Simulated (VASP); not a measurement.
NaAl2O3, 6 atoms in the cell. Symmetry: P6/mmm, No. 191, hexagonal system. The conventional cell has a = 5.905 Å, b = 5.905 Å, c = 4.027 Å, α = 90.00°, β = 90.00°, γ = 120.00°. Within 4.1 Å of Na (site symmetry 6/mmm) lie 6 O at 2.95 Å and 6 Al at 3.41 Å and 2 Na at 4.03 Å. Al (site symmetry -6m2) has 3 O at 1.70 Å within 2.3 Å. Within 2.3 Å of O (site symmetry mmm) lie 2 Al at 1.70 Å. The cell was generated, and may not be a known phase.

* Program: VASP 6.6.1
* Task: single point
* Functional: PBE
* Potentials or basis: VASP PAW PBE potentials, release 64 (Na_pv, Al, O)
* Cutoff: 600 eV
* k mesh: 3 × 3 × 4
* Occupations: gaussian, width 0.1 eV
* Spin: no spin polarisation
* Dipole correction: no
* Further INCAR settings: ALGO = Normal; EDIFF = 1e-06; NBANDS = 24

Potentials or basis: VASP PAW PBE potentials, release 64 (Na_pv, Al, O).

The run is started by

```console
$ cat potpaw_PBE.64/Na_pv/POTCAR potpaw_PBE.64/Al/POTCAR potpaw_PBE.64/O/POTCAR > POTCAR
$ mpirun -np 1 vasp_std > vasp.out
```

Hardware: 1 thread of Intel Xeon 8481C (shared host).

Problem. Estimate the wall time of this run.

Solution. Run time: 30 s on 1 thread of Intel Xeon 8481C, with other jobs on the host, peak memory 0.26 GiB. Counts: scf iterations 13, k points 9.
